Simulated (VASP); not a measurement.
# GaSb (F-43m) in VASP: further runs

Runs on GaSb. Level: PBEsol. Tasks: elastic constants.

All numbers are computed with VASP 6.6.1; they aren't measurements. Logs are shortened: lines on timing, memory, paths and dates and some standing lists are left out, and cuts for length are marked.

### Step 1. The cell of the first run

It takes space group F-43m (No. 216, cubic). The conventional cell has a = 5.978 Å, b = 5.978 Å, c = 5.978 Å, α = 90.00°, β = 90.00°, γ = 90.00°. Ga (site symmetry -43m) has 4 Sb at 2.59 Å within 3.4 Å. Within 3.4 Å of Sb (site symmetry -43m) lie 4 Ga at 2.59 Å.

### Step 2. Elastic constants, PBEsol

INCAR reads:

```
  ALGO = Normal
  EDIFF = 1E-8
  ENCUT = 600
  GGA = PS
  IBRION = 6
  ISIF = 3
  ISMEAR = -1
  LASPH = True
  LCHARG = False
  LREAL = False
  LWAVE = False
  NELM = 80
  NFREE = 2
  NSW = 1
  POTIM = 0.015
  PREC = Accurate
  SIGMA = 0.1
```

KPOINTS reads:

```
k-points
0
Gamma
  14 14 14
```

POSCAR reads:

```
GaSb
1.0
    0.0000000000      2.9890689341      2.9890689341
    2.9890689341      0.0000000000      2.9890689341
    2.9890689341      2.9890689341      0.0000000000
Ga Sb
1 1
Direct
    0.0000000000      0.0000000000      0.0000000000
    0.7500000000      0.7500000000      0.7500000000
```

Potentials or basis: VASP PAW PBE potentials, release 64 (Ga_d, Sb).

On the command line:

```sh
cat potpaw_PBE.64/Ga_d/POTCAR potpaw_PBE.64/Sb/POTCAR > POTCAR
mpirun -np 1 vasp_std > vasp.out
```

OUTCAR:

```text
EDIFF = 1E-8
   ENCUT = 600
   GGA = PS
   IBRION = 6
   ISIF = 3
   ISMEAR = -1
   LASPH = True
   LREAL = False
   NELM = 80
   NFREE = 2
   NSW = 1
   POTIM = 0.015
   PREC = Accurate

 ion  position               nearest neighbor table
   1  0.000  0.000  0.000-   2 2.59   2 2.59   2 2.59   2 2.59
   2  0.750  0.750  0.750-   1 2.59   1 2.59   1 2.59   1 2.59

  LATTYP: Found a face centered cubic cell.
 ALAT       =     5.9781378682

  Lattice vectors:

 A1 = (   0.0000000000,   2.9890689341,   2.9890689341)
 A2 = (   2.9890689341,   0.0000000000,   2.9890689341)
 A3 = (   2.9890689341,   2.9890689341,   0.0000000000)

Analysis of symmetry for initial positions (statically):
=====================================================================
 Subroutine PRICEL returns:
 Original cell was already a primitive cell.

 Routine SETGRP: Setting up the symmetry group for a
 face centered cubic supercell.

 Subroutine GETGRP returns: Found 24 space group operations
 (whereof 24 operations were pure point group operations)
 out of a pool of 48 trial point group operations.

The static configuration has the point symmetry T_d .

Analysis of symmetry for dynamics (positions and initial velocities):
=====================================================================
 Subroutine PRICEL returns:
 Original cell was already a primitive cell.

 Routine SETGRP: Setting up the symmetry group for a
 face centered cubic supercell.

 Subroutine GETGRP returns: Found 24 space group operations
 (whereof 24 operations were pure point group operations)
 out of a pool of 48 trial point group operations.

The dynamic configuration has the point symmetry T_d .

 Subroutine INISYM returns: Found 24 space group operations
 (whereof 24 operations are pure point group operations),
 and found     1 'primitive' translations

----------------------------------------------------------------------------------------

                                     Primitive cell

  volume of cell :      53.4119

  direct lattice vectors                    reciprocal lattice vectors
     0.000000000  2.989068934  2.989068934    -0.167276169  0.167276169  0.167276169
     2.989068934  0.000000000  2.989068934     0.167276169 -0.167276169  0.167276169
     2.989068934  2.989068934  0.000000000     0.167276169  0.167276169 -0.167276169

  length of vectors
     4.227181825  4.227181825  4.227181825     0.289730824  0.289730824  0.289730824

  position of ions in fractional coordinates (direct lattice)
     0.000000000  0.000000000  0.000000000
     0.750000000  0.750000000  0.750000000

  ion indices of the primitive-cell ions
   primitive index   ion index
                 1           1
                 2           2

----------------------------------------------------------------------------------------

 KPOINTS: k-points

Automatic generation of k-mesh.
 Grid dimensions read from file:
 generate k-points for:   14   14   14

 Generating k-lattice:

[... 106 lines left out ...]
  ext. energy  EPLUGINS =         0.00000000
  ---------------------------------------------------
  free energy    TOTEN  =        -8.11048724 eV

  energy without entropy =       -8.10959116  energy(sigma->0) =       -8.11003920

------------------------ aborting loop because EDIFF is reached ----------------------------------------

  FORCE on cell =-STRESS in cart. coord.  units (eV):
  Direction    XX          YY          ZZ          XY          YZ          ZX
  --------------------------------------------------------------------------------------
  -------------------------------------------------------------------------------------
  Total        1.3699624      1.3699624      1.3699624     -0.0000000      0.0000000     -0.0000000
  in kB       41.0942865     41.0942865     41.0942865     -0.0000000      0.0000000     -0.0000000
  external PRESSURE =      41.0942865 kB  Pullay stress =       0.0000000 kB
[... 89 lines left out ...]
  FREE ENERGIE OF THE ION-ELECTRON SYSTEM (eV)
  ---------------------------------------------------
  free  energy   TOTEN  =        -8.0861580406 eV

  energy  without entropy=       -8.0852844544  energy(sigma->0) =       -8.08572125

[... ionic steps 4 to 14 ...]

--------------------------------------- Ionic step       15  -------------------------------------------

 number of electron      17.9999999 magnetization

------------------------ aborting loop because EDIFF is reached ----------------------------------------
[... 67 lines left out ...]
--------------------------------------- Ionic step       17  -------------------------------------------

 number of electron      17.9999999 magnetization

 Free energy of the ion-electron system (eV)
  ---------------------------------------------------
  ext. energy  EPLUGINS =         0.00000000
  ---------------------------------------------------
  free energy    TOTEN  =        -8.10943253 eV

  energy without entropy =       -8.10852104  energy(sigma->0) =       -8.10897679

 E-fermi :   5.7153     XC(G=0):  -9.5721

 val. band max:        5.5132487002   @ k =   0.0000   0.0000   0.0000
 cond. band min:       5.9451666251   @ k =   0.5000   0.0000   0.0000
 fundamental gap:      0.4319179250
 Fermi energy:         5.7152585887

 k-point     1 :       0.0000    0.0000    0.0000
  band No.  band energies     occupation
      1      -9.6863      2.00000
      2      -9.6846      2.00000
      3      -9.6825      2.00000
      4      -9.6222      2.00000
      5      -9.6222      2.00000
      6      -6.5446      2.00000
      7       5.4172      1.90341
      8       5.4659      1.84732
      9       5.5132      1.76578
     10       5.9627      0.15532
     11       8.1645      0.00000
     12       8.1994      0.00000
     13       8.2360      0.00000
[... 354 lines left out ...]
  band No.  band energies     occupation
      1      -9.7100      2.00000
      2      -9.6743      2.00000
      3      -9.6723      2.00000
      4      -9.6267      2.00000
      5      -9.6206      2.00000
      6      -5.7342      2.00000
      7       1.3312      2.00000
      8       3.8018      2.00000
      9       3.9783      2.00000
     10       7.3191      0.00000
     11       8.4603      0.00000
     12      10.1503      0.00000
     13      10.2712      0.00000

 [... further k-points ...]
[... 5 lines left out ...]
  --------------------------------------------------------------------------------------
  -------------------------------------------------------------------------------------
  Total        1.3701642      1.3729252      1.3729252      0.0000000     -0.1454037      0.0000000
  in kB       41.1003405     41.1831591     41.1831591      0.0000000     -4.3616253      0.0000000
  external PRESSURE =      41.1555529 kB  Pullay stress =       0.0000000 kB
[... 17 lines left out ...]
  FREE ENERGIE OF THE ION-ELECTRON SYSTEM (eV)
  ---------------------------------------------------
  free  energy   TOTEN  =        -8.1094325253 eV

  energy  without entropy=       -8.1085210447  energy(sigma->0) =       -8.10897679

 INTERNAL STRAIN TENSORS FROM STRAINED CELLS
 ============================================

 INTERNAL STRAIN TENSOR FOR ION    1 for displacements in x,y,z  (eV/Angst):
          X           Y           Z          XY          YZ          ZX
  --------------------------------------------------------------------------------
  x     0.00000     0.00000    -0.00000     0.00000    -9.69241     0.00000
  y     0.00000     0.00000    -0.00000     0.00000     0.00000    -9.69227
  z     0.00000    -0.00000     0.00000    -9.69185     0.00000     0.00000

 INTERNAL STRAIN TENSORS FROM DISPLACED ATOMS
 ============================================

 INTERNAL STRAIN TENSOR FOR ION    1 for displacements in x,y,z  (eV/Angst):
          X           Y           Z          XY          YZ          ZX
  --------------------------------------------------------------------------------
  x     0.00000     0.00000     0.00000     0.00000    -9.68549     0.00000
  y     0.00000     0.00000     0.00000     0.00000     0.00000    -9.68549
  z     0.00000     0.00000     0.00000    -9.68549     0.00000     0.00000

 INTERNAL STRAIN TENSOR FOR ION    2 for displacements in x,y,z  (eV/Angst):
          X           Y           Z          XY          YZ          ZX
  --------------------------------------------------------------------------------
  x     0.00000     0.00000     0.00000     0.00000     9.68775     0.00000
  y     0.00000    -0.00000     0.00000     0.00000     0.00000     9.68775
  z     0.00000     0.00000     0.00000     9.68775     0.00000     0.00000

 Eigenvectors and eigenvalues of the dynamical matrix
 ----------------------------------------------------

   1 f  =    7.189357 THz    45.172062 2PiTHz  239.811137 cm-1    29.732778 meV
             X         Y         Z           dx          dy          dz
      0.000000  0.000000  0.000000     0.797442   -0.000000   -0.000000
      4.483603  4.483603  4.483603    -0.603396    0.000000   -0.000000
[... 21 lines left out ...]
   6 f/i=    0.000403 THz     0.002529 2PiTHz    0.013427 cm-1     0.001665 meV
             X         Y         Z           dx          dy          dz
      0.000000  0.000000  0.000000     0.123539   -0.587477    0.060788
      4.483603  4.483603  4.483603     0.163268   -0.776404    0.080337

--------------------------------------------------------------------------------------------------------

 ELASTIC MODULI CONTR FROM IONIC RELAXATION (kBar)
 Direction    XX          YY          ZZ          XY          YZ          ZX
 --------------------------------------------------------------------------------
 XX          -0.0000     -0.0000     -0.0000     -0.0000     -0.0000     -0.0000
 YY          -0.0000     -0.0000     -0.0000     -0.0000     -0.0000      0.0000
 ZZ          -0.0000     -0.0000     -0.0000     -0.0000     -0.0000     -0.0000
 XY          -0.0000     -0.0000     -0.0000   -300.2031      0.0000      0.0000
 YZ          -0.0000     -0.0000     -0.0000      0.0000   -300.2031      0.0000
 ZX          -0.0000      0.0000     -0.0000      0.0000      0.0000   -300.2031
 --------------------------------------------------------------------------------

 TOTAL ELASTIC MODULI (kBar)
 Direction    XX          YY          ZZ          XY          YZ          ZX
 --------------------------------------------------------------------------------
 XX         957.2418    515.3470    515.3470     -0.0000      0.0000     -0.0000
 YY         515.3470    957.2418    515.3470      0.0000      0.0000      0.0000
 ZZ         515.3470    515.3470    957.2418      0.0000      0.0000      0.0000
 XY          -0.0000      0.0000      0.0000    421.0547      0.0000      0.0000
 YZ           0.0000      0.0000      0.0000      0.0000    421.0547      0.0000
 ZX          -0.0000      0.0000      0.0000      0.0000      0.0000    421.0547
 --------------------------------------------------------------------------------
```

Run time: 1.6 h. Hardware: 1 thread of Oxide Virtual Turin-like, shared host; peak memory 1.1 GiB.

What came out:

```yaml
Elastic_constants_C11_C12_C44: 100, 56, 42 GPa
Voigt_bulk_modulus: 70 GPa
Highest_phonon_frequency_at_Γ_LO-TO_splitting_left_out: 240 cm⁻¹
```

Phonon frequencies in cm⁻¹ (negative: imaginary):
| q point | frequencies |
| --- | --- |
| (0.000, 0.000, 0.000) | 0 0 0 240 240 240 |

Elastic tensor in Voigt notation (GPa, in the Cartesian axes of the cell as first typed):
```
100  56  56   0   0   0
 56 100  56   0   0   0
 56  56 100   0   0   0
  0   0   0  42   0   0
  0   0   0   0  42   0
  0   0   0   0   0  42
```

Clamped-ion elastic tensor (GPa):
```
100  56  56   0   0   0
 56 100  56   0   0   0
 56  56 100   0   0   0
  0   0   0  72   0   0
  0   0   0   0  72   0
  0   0   0   0   0  72
```

On the elastic constants: the cell is under a pressure of 4.1 GPa, the mean of the first three numbers on OUTCAR's first "in kB" line. VASP's IBRION = 6 tables leave the pressure out of the nine constants of the upper-left block (C11, C12, …, C33). This is a convention, and it matters only for a stressed cell: the moduli and the test of stability need the slopes of stress against strain, which include it. So 4.1 GPa was added to those nine, and the others, such as C44, are unchanged. That makes C11 100 GPa in place of 96, and the Voigt bulk modulus 70 GPa in place of 66. The table in the OUTCAR excerpt is as VASP printed it.

Caveat: the cell is under stress, which shifts elastic constants; the PAW data sets were made with another functional, which shifts forces and pressure a little; spin-orbit coupling is left out, which moves the levels of the heavy elements.

### Step 3. Elastic constants, PBEsol

This run uses another cell than the first one, of 25.69 Å³/atom.

INCAR reads:

```
SYSTEM = GaSb
  PREC = Accurate
  ENCUT = 600
  EDIFF = 1E-8
  ISMEAR = -1
  SIGMA = 0.1
  LREAL = .FALSE.
  LASPH = .TRUE.
  NELM = 60
  ALGO = Normal
  ISIF = 3
  LWAVE = .FALSE.
  LCHARG = .TRUE.
  GGA = PS
  IBRION = 6
  NFREE = 2
  POTIM = 0.015
  NSW = 1
```

KPOINTS reads:

```
regular mesh
0
G
  14 14 14
  0 0 0
```

POSCAR reads:

```
GaSb
1.0
    0.0000000000      2.9505607750      2.9505607750
    2.9505607750      0.0000000000      2.9505607750
    2.9505607750      2.9505607750      0.0000000000
Ga Sb
1 1
Direct
    0.0000000000      0.0000000000      0.0000000000
    0.7500000000      0.7500000000      0.7500000000
```

Potentials or basis: VASP PAW PBE potentials, release 64 (Ga_d, Sb).

On the command line:

```sh
cat potpaw_PBE.64/Ga_d/POTCAR potpaw_PBE.64/Sb/POTCAR > POTCAR
mpirun -np 1 vasp_std > vasp.out
```

Wall time 89 min (1 thread of Oxide Virtual Turin-like, shared host); peak memory 1.1 GiB.

The run converged. Its results:

```
Elastic constants C11, C12, C44                         : 112, 69, 43 GPa
Voigt bulk modulus                                      : 83 GPa
Highest phonon frequency at Γ, LO-TO splitting left out : 251 cm⁻¹
```

Phonon frequencies in cm⁻¹ (negative: imaginary):
| q point | frequencies |
| --- | --- |
| (0.000, 0.000, 0.000) | 0 0 0 251 251 251 |

Elastic tensor in Voigt notation (GPa, in the Cartesian axes of the cell as first typed):
```
112  69  69   0   0   0
 69 112  69   0   0   0
 69  69 112   0   0   0
  0   0   0  43   0   0
  0   0   0   0  43   0
  0   0   0   0   0  43
```

Clamped-ion elastic tensor (GPa):
```
112  69  69   0   0   0
 69 112  69   0   0   0
 69  69 112   0   0   0
  0   0   0  82   0   0
  0   0   0   0  82   0
  0   0   0   0   0  82
```

On the elastic constants: here the cell is under a pressure of 7.1 GPa, so 7.1 GPa was added to the nine constants of the upper-left block (C11, C12, …, C33). That makes C11 112 GPa in place of 105, and the Voigt bulk modulus 83 GPa in place of 76.

Caveat: the cell is under stress, which shifts elastic constants; the PAW data sets were made with another functional, which shifts forces and pressure a little; spin-orbit coupling is left out, which moves the levels of the heavy elements.

### Step 4. Elastic constants, PBEsol

This run uses another cell than the first one, of 28.02 Å³/atom.

INCAR reads:

```
SYSTEM = GaSb
PREC = Accurate
ENCUT = 600
EDIFF = 1E-8
ISMEAR = -1
SIGMA = 0.1
LREAL = .FALSE.
LASPH = .TRUE.
NELM = 60
ALGO = Normal
ISIF = 3
LWAVE = .FALSE.
LCHARG = .FALSE.
GGA = PS
IBRION = 6
NFREE = 2
POTIM = 0.015
NSW = 1
```

KPOINTS reads:

```
Automatic mesh
0
G
  14 14 14
  0 0 0
```

POSCAR reads:

```
GaSb
1.0
    0.0000000000      3.0371533122      3.0371533122
    3.0371533122      0.0000000000      3.0371533122
    3.0371533122      3.0371533122      0.0000000000
Ga Sb
1 1
Direct
    0.0000000000      0.0000000000      0.0000000000
    0.7500000000      0.7500000000      0.7500000000
```

On the command line:

```sh
cat potpaw_PBE.64/Ga_d/POTCAR potpaw_PBE.64/Sb/POTCAR > POTCAR
mpirun -np 1 vasp_std > vasp.out
```

It took 86 min on 1 thread of Oxide Virtual Turin-like, shared host; peak memory 1.1 GiB.

It converged, with:

```yaml
Elastic_constants_C11_C12_C44: 86, 42, 40 GPa
Voigt_bulk_modulus: 57 GPa
Highest_phonon_frequency_at_Γ_LO-TO_splitting_left_out: 226 cm⁻¹
```

Phonon frequencies in cm⁻¹ (negative: imaginary):
```csv
q point,frequencies
"(0.000, 0.000, 0.000)",0 0 0 226 226 226
```

Elastic tensor in Voigt notation (GPa, in the Cartesian axes of the cell as first typed):
```
86 42 42  0  0  0
42 86 42  0  0  0
42 42 86  0  0  0
 0  0  0 40  0  0
 0  0  0  0 40  0
 0  0  0  0  0 40
```

Clamped-ion elastic tensor (GPa):
```
86 42 42  0  0  0
42 86 42  0  0  0
42 42 86  0  0  0
 0  0  0 61  0  0
 0  0  0  0 61  0
 0  0  0  0  0 61
```

On the elastic constants: here the cell is under a pressure of 1.1 GPa, so 1.1 GPa was added to the nine constants of the upper-left block (C11, C12, …, C33). That makes C11 86 GPa in place of 85, and the Voigt bulk modulus 57 GPa in place of 56.

Caveat: the cell is under stress, which shifts elastic constants; the PAW data sets were made with another functional, which shifts forces and pressure a little; spin-orbit coupling is left out, which moves the levels of the heavy elements.
